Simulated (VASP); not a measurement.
# Sn (Fm-3m) in VASP: a series of runs

Sn is run at these levels: PBEsol; tasks: single point, relaxation of cell and atoms.

Everything below comes from runs of VASP 6.6.1. Logs are shortened: lines on timing, memory, paths and dates and some standing lists are left out, and cuts for length are marked.

### 1 The cell of the first run

It takes space group Fm-3m (No. 225, cubic). The conventional cell has a = 4.732 Å, b = 4.732 Å, c = 4.732 Å, α = 90.00°, β = 90.00°, γ = 90.00°. Sn (site symmetry m-3m) has 12 Sn at 3.35 Å within 4.4 Å.

This isn't the form of Sn at room conditions, which is tetragonal (white tin).

### 2 Single point, PBEsol

The input, INCAR:

```
SYSTEM = Sn
PREC     = Accurate       ! precision mode
ENCUT    = 520            ! plane-wave cutoff, eV
EDIFF    = 1E-6           ! SCF threshold, eV
ISMEAR   = 0              ! smearing method
SIGMA    = 0.1            ! smearing width, eV
LREAL    = .False.        ! projectors in reciprocal space
LASPH    = .True.         ! aspherical terms in the spheres
NELM     = 60             ! most SCF steps
ALGO     = Fast           ! electronic algorithm
ISIF     = 2              ! what is computed and relaxed
LWAVE    = .False.        ! write WAVECAR
LCHARG   = .True.         ! write CHGCAR
GGA      = PS             ! functional
LELF     = .True.         ! ELF
LVHAR    = .True.       
NBANDS   = 13             ! bands
```

The input, KPOINTS:

```
Automatic mesh
0
Gamma
  16 16 16
  0 0 0
```

The input, POSCAR:

```
Sn
1.0
    0.0000000000      2.3661256400      2.3661256400
    2.3661256400      0.0000000000      2.3661256400
    2.3661256400      2.3661256400      0.0000000000
Sn
1
Direct
    0.0000000000      0.0000000000      0.0000000000
```

Potentials or basis: VASP PAW PBE potentials, release 64 (Sn_d).

Started as:

```
> cat potpaw_PBE.64/Sn_d/POTCAR > POTCAR
> mpirun -np 1 vasp_std > vasp.out
```

OUTCAR:

```text
SYSTEM = Sn
   PREC = Accurate
   ENCUT = 520
   EDIFF = 1E-6
   ISMEAR = 0
   LREAL = .False.
   LASPH = .True.
   NELM = 60
   ISIF = 2
   GGA = PS

 ion  position               nearest neighbor table
   1  0.000  0.000  0.000-

  LATTYP: Found a face centered cubic cell.
 ALAT       =     4.7322512800

  Lattice vectors:

 A1 = (   0.0000000000,   2.3661256400,   2.3661256400)
 A2 = (   2.3661256400,   0.0000000000,   2.3661256400)
 A3 = (   2.3661256400,   2.3661256400,   0.0000000000)

Analysis of symmetry for initial positions (statically):
=====================================================================
 Subroutine PRICEL returns:
 Original cell was already a primitive cell.

 Routine SETGRP: Setting up the symmetry group for a
 face centered cubic supercell.

 Subroutine GETGRP returns: Found 48 space group operations
 (whereof 48 operations were pure point group operations)
 out of a pool of 48 trial point group operations.

The static configuration has the point symmetry O_h .

Analysis of symmetry for dynamics (positions and initial velocities):
=====================================================================
 Subroutine PRICEL returns:
 Original cell was already a primitive cell.

 Routine SETGRP: Setting up the symmetry group for a
 face centered cubic supercell.

 Subroutine GETGRP returns: Found 48 space group operations
 (whereof 48 operations were pure point group operations)
 out of a pool of 48 trial point group operations.

The dynamic configuration has the point symmetry O_h .

 Subroutine INISYM returns: Found 48 space group operations
 (whereof 48 operations are pure point group operations),
 and found     1 'primitive' translations

----------------------------------------------------------------------------------------

                                     Primitive cell

  volume of cell :      26.4937

  direct lattice vectors                    reciprocal lattice vectors
     0.000000000  2.366125640  2.366125640    -0.211315913  0.211315913  0.211315913
     2.366125640  0.000000000  2.366125640     0.211315913 -0.211315913  0.211315913
     2.366125640  2.366125640  0.000000000     0.211315913  0.211315913 -0.211315913

  length of vectors
     3.346206970  3.346206970  3.346206970     0.366009898  0.366009898  0.366009898

  position of ions in fractional coordinates (direct lattice)
     0.000000000  0.000000000  0.000000000

  ion indices of the primitive-cell ions
   primitive index   ion index
[... 82 lines left out ...]
   TEBEG  =    0.0;   TEEND  =   0.0 temperature during run
   PSTRESS=    0.0 pullay stress
   NELECT =      14.0000    total number of electrons
   NUPDOWN=      -1.0000    fix difference up-down
   EMIN   =  10.00;   EMAX   =-10.00  energy-range for DOS
   EFERMI =   0.00;   METHOD = LEGACY
   ISMEAR =     0;   SIGMA  =   0.10  broadening in eV -4-tet -1-fermi 0-gaus
   EFERMI_NEDOS =   21; number of points for ismear=-14 and -15
   IALGO  =     68    algorithm
   IMIX   =      4    mixing-type and parameters
     AMIX     =   0.40;   BMIX     =  1.00
     AMIX_MAG =   1.60;   BMIX_MAG =  1.00
  volume/ion in A,a.u.               =      26.49       178.79
  Fermi-wavevector in a.u.,A,eV,Ry     =   1.323538  2.501124 23.834040  1.751753
  Thomas-Fermi vector in A             =   2.453139
   LORBIT       =      0    0 simple, 1 ext, 2 COOP (PROOUT), +10 PAW based schemes
   GGA     = PS    functional components
   LHFCALC =     F    Hartree Fock is set to
   AEXX    =    0.0000 exact exchange contribution
   IVDW    =     0    specifies the selected vdW correction
   LEPSILON=     F    determine dielectric tensor
   LRPA    =     F    only Hartree local field effects (RPA)
 non-spin polarized calculation
 RMM-DIIS sequential band-by-band and
 Gauss-broadening in eV      SIGMA  =   0.10
  energy-cutoff  :      520.00
  volume of cell :       26.49
 maximum number of plane-waves:       728
 NGX is ok and might be reduce to    28
   NGX = 13   NGY = 13   NGZ = 13

 number of electron      14.0000002 magnetization

 Free energy of the ion-electron system (eV)
  ---------------------------------------------------
  ext. energy  EPLUGINS =         0.00000000
  ---------------------------------------------------
  free energy    TOTEN  =        -4.23516730 eV

  energy without entropy =       -4.23171353  energy(sigma->0) =       -4.23344041

 E-fermi :   8.3310     XC(G=0): -10.6223

 val. band max:        8.3182343631   @ k =  -0.3750   0.2500   0.0000
 cond. band min:       8.3323306408   @ k =  -0.2500   0.2500   0.0000
 fundamental gap:      0.0140962777
 Fermi energy:         8.3310117780

 k-point     1 :       0.0000    0.0000    0.0000
  band No.  band energies     occupation
      1     -13.1671      2.00000
      2     -13.1671      2.00000
      3     -13.1671      2.00000
      4     -13.0816      2.00000
      5     -13.0816      2.00000
      6      -3.0469      2.00000
      7      16.1910      0.00000
      8      16.1910      0.00000
      9      16.1910      0.00000
     10      18.9411      0.00000
     11      20.3036      0.00000
     12      20.3036      0.00000
     13      20.3036      0.00000
[... 354 lines left out ...]
  band No.  band energies     occupation
      1     -13.1681      2.00000
      2     -13.1592      2.00000
      3     -13.1550      2.00000
      4     -13.0855      2.00000
      5     -13.0782      2.00000
      6      -2.8275      2.00000
      7      14.5066      0.00000
      8      14.9485      0.00000
      9      16.2737      0.00000
     10      18.4289      0.00000
     11      20.4445      0.00000
     12      21.1318      0.00000
     13      22.3348      0.00000

 [... further k-points ...]

------------------------ aborting loop because EDIFF is reached ----------------------------------------

  FORCE on cell =-STRESS in cart. coord.  units (eV):
  Direction    XX          YY          ZZ          XY          YZ          ZX
  --------------------------------------------------------------------------------------
  -------------------------------------------------------------------------------------
  Total        0.0042934      0.0042934      0.0042934      0.0000000      0.0000000      0.0000000
  in kB        0.2596405      0.2596405      0.2596405      0.0000000      0.0000000      0.0000000
  external PRESSURE =       0.2596405 kB  Pullay stress =       0.0000000 kB

 VOLUME and BASIS-vectors are now :
 -----------------------------------------------------------------------------
  energy-cutoff  :      520.00
  volume of cell :       26.49
      direct lattice vectors                 reciprocal lattice vectors
     0.000000000  2.366125640  2.366125640    -0.211315913  0.211315913  0.211315913
     2.366125640  0.000000000  2.366125640     0.211315913 -0.211315913  0.211315913
     2.366125640  2.366125640  0.000000000     0.211315913  0.211315913 -0.211315913

 POSITION                                       TOTAL-FORCE (eV/Angst)
 -----------------------------------------------------------------------------------
      0.00000      0.00000      0.00000         0.000000      0.000000     -0.000000
 -----------------------------------------------------------------------------------
    total drift:                               -0.000000     -0.000000     -0.000000

  FREE ENERGIE OF THE ION-ELECTRON SYSTEM (eV)
  ---------------------------------------------------
  free  energy   TOTEN  =        -4.2351672959 eV

  energy  without entropy=       -4.2317135310  energy(sigma->0) =       -4.23344041
```

OSZICAR:

```text
N       E                     dE             d eps       ncg     rms          rms(c)
DAV:   1     0.802135575033E+02    0.80214E+02   -0.71090E+03  3873   0.163E+03
DAV:   2     0.129281347395E+01   -0.78921E+02   -0.76215E+02  4005   0.334E+02
DAV:   3    -0.414103021987E+01   -0.54338E+01   -0.54123E+01  4493   0.722E+01
DAV:   4    -0.425212983529E+01   -0.11110E+00   -0.11107E+00  4598   0.110E+01
DAV:   5    -0.425594182469E+01   -0.38120E-02   -0.38119E-02  4936   0.199E+00    0.139E+00
RMM:   6    -0.424023295749E+01    0.15709E-01   -0.13818E-02  4773   0.156E+00    0.779E-01
RMM:   7    -0.423536755925E+01    0.48654E-02   -0.97176E-03  4785   0.117E+00    0.117E-01
RMM:   8    -0.423513359118E+01    0.23397E-03   -0.91917E-04  5334   0.423E-01    0.295E-02
RMM:   9    -0.423516443014E+01   -0.30839E-04   -0.32931E-04  5924   0.166E-01    0.257E-02
RMM:  10    -0.423516601293E+01   -0.15828E-05   -0.45334E-05  5061   0.981E-02    0.974E-03
RMM:  11    -0.423516706366E+01   -0.10507E-05   -0.24253E-05  5884   0.501E-02    0.523E-03
RMM:  12    -0.423516729594E+01   -0.23229E-06   -0.34148E-06  3858   0.189E-02
   1 F= -.42351673E+01 E0= -.42334404E+01  d E =-.345376E-02
```

Run time: 27 s. Hardware: 1 thread of Intel Xeon 6975P-C (Granite Rapids), shared host; peak memory 0.18 GiB.

Results:

```yaml
Free_energy: -4.2352 eV
Pressure: 0.0 GPa
Band_gap_on_the_k_mesh: zero (bands 7 and 8 overlap by 9.92 eV)
```

Caveat: the PAW data sets were made with another functional, which shifts forces and pressure a little; spin-orbit coupling is left out, which moves the levels of the heavy elements.

### 3 Relaxation of cell and atoms, PBEsol

This run uses another cell than the first one, of 26.65 Å³/atom.

The input, INCAR:

```
ALGO     = Normal         # electronic algorithm
EDIFF    = 1E-6           # SCF threshold, eV
EDIFFG   = -0.01          # ionic threshold
ENCUT    = 600            # plane-wave cutoff, eV
GGA      = PS             # functional
IBRION   = 2              # ionic algorithm
ISIF     = 3              # what is computed and relaxed
ISMEAR   = 0              # smearing method
LASPH    = T              # aspherical terms in the spheres
LCHARG   = F              # write CHGCAR
LREAL    = F              # projectors in reciprocal space
LWAVE    = F              # write WAVECAR
NELM     = 100            # most SCF steps
NSW      = 80             # ionic steps
PREC     = Accurate       # precision mode
SIGMA    = 0.1            # smearing width, eV
```

The input, KPOINTS:

```
k-points
0
Gamma
  16 16 16
```

The input, POSCAR:

```
Sn
1.0
    0.0000000000      2.3706248627      2.3706248627
    2.3706248627      0.0000000000      2.3706248627
    2.3706248627      2.3706248627      0.0000000000
Sn
1
Direct
    0.0000000000      0.0000000000      0.0000000000
```

Potentials or basis: VASP PAW PBE potentials, release 64 (Sn_d).

Started as:

```
> cat potpaw_PBE.64/Sn_d/POTCAR > POTCAR
> mpirun -np 1 vasp_std > vasp.out
```

Run time: 37 s. Hardware: 1 thread of Intel Xeon 6975P-C (Granite Rapids), shared host; peak memory 0.19 GiB.

It converged, with:

| Item | Value |
| --- | --- |
| Free energy | -4.2355 eV |
| Relaxed volume | 26.51 Å³/atom |
| Relaxed cell | a = 3.347 Å, b = 3.347 Å, c = 3.347 Å, α = 60.00°, β = 60.00°, γ = 60.00° |
| Space group after relaxing (to 0.1 Å) | Fm-3m (No. 225) |
| Energy gained by relaxing | 0.1 meV/atom |
| Ionic steps | 3 |
| Pressure after relaxing | 0.0 GPa |
| Band gap on the k mesh | zero (bands 7 and 8 overlap by 9.92 eV) |

The path:
```csv
step,energy change (eV),largest force (eV/Å),pressure (GPa),volume (Å³)
1,0.0000,0.0000,-0.26,26.65
2,-0.0001,0.0000,0.06,26.48
3,-0.0001,0.0000,-0.01,26.51
```

Final structure:
```
Sn
1.0
     0.00000    2.36669    2.36669
     2.36669    0.00000    2.36669
     2.36669    2.36669    0.00000
Sn
1
Direct
  0.00000 0.00000 0.00000
```

Levels at points of the mesh, in eV from the Fermi level:
```csv
k point,band 5,band 6,band 7,band 8,band 9,band 10
"(0.00, 0.00, 0.00)",-21.41,-11.37,7.85,7.85,7.85,10.61
"(0.50, 0.00, 0.00)",-21.33,-6.89,-4.82,5.88,5.88,9.97
"(0.50, 0.50, 0.00)",-21.31,-4.91,-3.78,2.04,2.04,5.42
```

Caveat: the PAW data sets were made with another functional, which shifts forces and pressure a little; spin-orbit coupling is left out, which moves the levels of the heavy elements.
